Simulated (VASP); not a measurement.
# GaN (F-43m) in VASP: further runs, part 2 of 2

VASP 6.6.1.

## 3. Elastic constants, PBE

This run uses another cell than the first one, of 11.57 Å³/atom.

Input file INCAR:

```
SYSTEM = GaN
PREC     = Accurate       ! precision mode
ENCUT    = 600            ! plane-wave cutoff, eV
EDIFF    = 1E-8           ! SCF threshold, eV
ISMEAR   = 0              ! smearing method
SIGMA    = 0.01           ! smearing width, eV
LREAL    = .False.        ! projectors in reciprocal space
LASPH    = .True.         ! aspherical terms in the spheres
NELM     = 60             ! most SCF steps
ALGO     = Normal         ! electronic algorithm
ISIF     = 3              ! what is computed and relaxed
LWAVE    = .False.        ! write WAVECAR
LCHARG   = .False.        ! write CHGCAR
GGA      = PE             ! functional
NBANDS   = 16             ! bands
IBRION   = 6              ! ionic algorithm
NFREE    = 2            
POTIM    = 0.015          ! step
NSW      = 1              ! ionic steps
```

Input file KPOINTS:

```
Automatic mesh
0
Gamma
  10 10 10
  0 0 0
```

Input file POSCAR:

```
GaN
1.0
    0.0000000000      2.2615593926      2.2615593926
    2.2615593926      0.0000000000      2.2615593926
    2.2615593926      2.2615593926      0.0000000000
Ga N
1 1
Direct
    0.0000000000      0.0000000000      0.0000000000
    0.7500000000      0.7500000000      0.7500000000
```

Potentials or basis: VASP PAW PBE potentials, release 64 (Ga_d, N).

Command:

```bash
$ cat potpaw_PBE.64/Ga_d/POTCAR potpaw_PBE.64/N/POTCAR > POTCAR
$ mpirun -np 1 vasp_std > vasp.out
```

OUTCAR:

```text
SYSTEM = GaN
   PREC = Accurate
   ENCUT = 600
   EDIFF = 1E-8
   ISMEAR = 0
   LREAL = .False.
   LASPH = .True.
   NELM = 60
   ISIF = 3
   GGA = PE
   IBRION = 6
   NFREE = 2
   POTIM = 0.015
   NSW = 1

 ion  position               nearest neighbor table
   1  0.000  0.000  0.000-   2 1.96   2 1.96   2 1.96   2 1.96
   2  0.750  0.750  0.750-   1 1.96   1 1.96   1 1.96   1 1.96

  LATTYP: Found a face centered cubic cell.
 ALAT       =     4.5231187852

  Lattice vectors:

 A1 = (   0.0000000000,   2.2615593926,   2.2615593926)
 A2 = (   2.2615593926,   0.0000000000,   2.2615593926)
 A3 = (   2.2615593926,   2.2615593926,   0.0000000000)

Analysis of symmetry for initial positions (statically):
=====================================================================
 Subroutine PRICEL returns:
 Original cell was already a primitive cell.

 Routine SETGRP: Setting up the symmetry group for a
 face centered cubic supercell.

 Subroutine GETGRP returns: Found 24 space group operations
 (whereof 24 operations were pure point group operations)
 out of a pool of 48 trial point group operations.

The static configuration has the point symmetry T_d .

Analysis of symmetry for dynamics (positions and initial velocities):
[... 823 lines left out ...]
  -------------------------------------------------------------------------------------
  Total        0.4206891      0.4248272      0.4248272      0.0000000     -0.1184028      0.0000000
  in kB       29.1351927     29.4217796     29.4217796      0.0000000     -8.2000896      0.0000000
  external PRESSURE =      29.3262506 kB  Pullay stress =       0.0000000 kB
[... 17 lines left out ...]
  FREE ENERGIE OF THE ION-ELECTRON SYSTEM (eV)
  ---------------------------------------------------
  free  energy   TOTEN  =       -12.1497024904 eV

  energy  without entropy=      -12.1497024904  energy(sigma->0) =      -12.14970249

 INTERNAL STRAIN TENSORS FROM STRAINED CELLS
 ============================================

 INTERNAL STRAIN TENSOR FOR ION    1 for displacements in x,y,z  (eV/Angst):
          X           Y           Z          XY          YZ          ZX
  --------------------------------------------------------------------------------
  x     0.00000     0.00000    -0.00000     0.00000    -7.90168    -0.00000
  y    -0.00000    -0.00000    -0.00000     0.00000     0.00000    -7.90156
  z     0.00000     0.00000     0.00000    -7.90310    -0.00000     0.00000

 INTERNAL STRAIN TENSORS FROM DISPLACED ATOMS
 ============================================

 INTERNAL STRAIN TENSOR FOR ION    1 for displacements in x,y,z  (eV/Angst):
          X           Y           Z          XY          YZ          ZX
  --------------------------------------------------------------------------------
  x     0.00000     0.00000     0.00000     0.00000    -7.89485     0.00000
  y     0.00000     0.00000     0.00000     0.00000     0.00000    -7.89485
  z     0.00000     0.00000     0.00000    -7.89485     0.00000     0.00000

 INTERNAL STRAIN TENSOR FOR ION    2 for displacements in x,y,z  (eV/Angst):
          X           Y           Z          XY          YZ          ZX
  --------------------------------------------------------------------------------
  x    -0.00000     0.00000     0.00000     0.00000     7.90227     0.00000
  y     0.00000    -0.00000     0.00000     0.00000     0.00000     7.90227
  z     0.00000     0.00000    -0.00000     7.90227     0.00000     0.00000

 Eigenvectors and eigenvalues of the dynamical matrix
 ----------------------------------------------------

   1 f  =   15.770351 THz    99.088035 2PiTHz  526.042270 cm-1    65.220900 meV
             X         Y         Z           dx          dy          dz
      0.000000  0.000000  0.000000     0.000000    0.409042    0.000000
      3.392339  3.392339  3.392339     0.000000   -0.912515    0.000000
[... 21 lines left out ...]
   6 f/i=    0.001851 THz     0.011629 2PiTHz    0.061737 cm-1     0.007654 meV
             X         Y         Z           dx          dy          dz
      0.000000  0.000000  0.000000     0.000000    0.000000    0.912515
      3.392339  3.392339  3.392339     0.000000    0.000000    0.409042

--------------------------------------------------------------------------------------------------------

 ELASTIC MODULI CONTR FROM IONIC RELAXATION (kBar)
 Direction    XX          YY          ZZ          XY          YZ          ZX
 --------------------------------------------------------------------------------
 XX          -0.0000      0.0000      0.0000      0.0000      0.0000      0.0000
 YY           0.0000     -0.0000      0.0000      0.0000      0.0000      0.0000
 ZZ           0.0000      0.0000     -0.0000      0.0000      0.0000      0.0000
 XY           0.0000      0.0000      0.0000   -364.0782      0.0000      0.0000
 YZ           0.0000      0.0000      0.0000      0.0000   -364.0782      0.0000
 ZX           0.0000      0.0000      0.0000      0.0000      0.0000   -364.0782
 --------------------------------------------------------------------------------

 TOTAL ELASTIC MODULI (kBar)
 Direction    XX          YY          ZZ          XY          YZ          ZX
 --------------------------------------------------------------------------------
 XX        2587.7838   1382.7583   1382.7583     -0.0000     -0.0000      0.0000
 YY        1382.7583   2587.7838   1382.7583     -0.0000      0.0000      0.0000
 ZZ        1382.7583   1382.7583   2587.7838     -0.0000     -0.0000     -0.0000
 XY          -0.0000     -0.0000     -0.0000   1485.0783      0.0000      0.0000
 YZ          -0.0000      0.0000     -0.0000      0.0000   1485.0783      0.0000
 ZX           0.0000      0.0000     -0.0000      0.0000      0.0000   1485.0783
 --------------------------------------------------------------------------------
```

OSZICAR:

```text
N       E                     dE             d eps       ncg     rms          rms(c)
DAV:   1     0.879122254962E+02    0.87912E+02   -0.10051E+04  1680   0.217E+03
DAV:   2    -0.750845090590E+01   -0.95421E+02   -0.89371E+02  1664   0.351E+02
DAV:   3    -0.140567123251E+02   -0.65483E+01   -0.65136E+01  1776   0.769E+01
[... 194 lines left out ...]
DAV:   3    -0.121496898637E+02    0.38667E-03   -0.10001E-03  6456   0.400E-01    0.294E-02
DAV:   4    -0.121497040922E+02   -0.14228E-04   -0.15836E-04  6560   0.115E-01    0.223E-02
DAV:   5    -0.121497022595E+02    0.18327E-05   -0.38079E-06  7400   0.279E-02    0.702E-03
DAV:   6    -0.121497024545E+02   -0.19504E-06   -0.17220E-06  6608   0.165E-02    0.228E-03
DAV:   7    -0.121497024821E+02   -0.27567E-07   -0.13337E-07  6640   0.399E-03    0.120E-03
DAV:   8    -0.121497024904E+02   -0.83060E-08   -0.12552E-08  5432   0.108E-03
  17 F= -.12149702E+02 E0= -.12149702E+02  d E =-.134235E-17
```

stdout:

```text
POSCAR found type information on POSCAR GaN
 POSCAR found :  2 types and       2 ions
 scaLAPACK will be used
 LDA part: xc-table for (Slater+PW92), standard interpolation
 POSCAR, INCAR and KPOINTS ok, starting setup
 FFT: planning ... GRIDC
 FFT: planning ... GRID_SOFT
 FFT: planning ... GRID
 WAVECAR not read
 entering main loop
 Found     2 degrees of freedom:
 Adding 6 more for cell shape distortion
 Finite differences POTIM= 0.01500 DOF=   8
 bond charge predicted
 Finite differences progress:
 bond charge predicted
 Finite differences progress:
 bond charge predicted
 Finite differences progress:
 bond charge predicted
 Finite differences progress:
 bond charge predicted
 Finite differences progress:
 bond charge predicted
 Finite differences progress:
 bond charge predicted
 Finite differences progress:
 bond charge predicted
 Finite differences progress:
 bond charge predicted
 Finite differences progress:
 bond charge predicted
 Finite differences progress:
 bond charge predicted
 Finite differences progress:
 bond charge predicted
 Finite differences progress:
 bond charge predicted
 Finite differences progress:
 bond charge predicted
 Finite differences progress:
 bond charge predicted
 Finite differences progress:
 bond charge predicted
 Finite differences progress:
```

Wall time 7.9 min (1 thread of AMD EPYC 9R45 (Zen 5), shared host); peak memory 0.32 GiB.

Results:

- Elastic constants C11, C12, C44: 262, 141, 149 GPa
- Voigt bulk modulus: 181 GPa
- Highest phonon frequency at Γ, LO-TO splitting left out: 526 cm⁻¹

Phonon frequencies in cm⁻¹ (negative: imaginary):
| q point | frequencies |
| --- | --- |
| (0.000, 0.000, 0.000) | 0 0 0 526 526 526 |

Elastic tensor in Voigt notation (GPa, in the Cartesian axes of the cell as first typed):
```
262 141 141   0   0   0
141 262 141   0   0   0
141 141 262   0   0   0
  0   0   0 149   0   0
  0   0   0   0 149   0
  0   0   0   0   0 149
```

Clamped-ion elastic tensor (GPa):
```
262 141 141   0   0   0
141 262 141   0   0   0
141 141 262   0   0   0
  0   0   0 185   0   0
  0   0   0   0 185   0
  0   0   0   0   0 185
```

Pressure term: the cell is under a pressure of 2.9 GPa, the mean of the first three numbers on the first "in kB" line of OUTCAR. That line isn't among those quoted here. VASP's IBRION = 6 tables leave the pressure out of the nine constants of the upper-left block (C11, C12, …, C33). This is a convention, and it matters only for a stressed cell: the moduli and the test of stability need the slopes of stress against strain, which include it. So 2.9 GPa was added to those nine, and the others, such as C44, are unchanged. That makes C11 262 GPa in place of 259, and the Voigt bulk modulus 181 GPa in place of 178. The table in the OUTCAR excerpt is as VASP printed it.

Caveat: the cell is under stress, which shifts elastic constants.
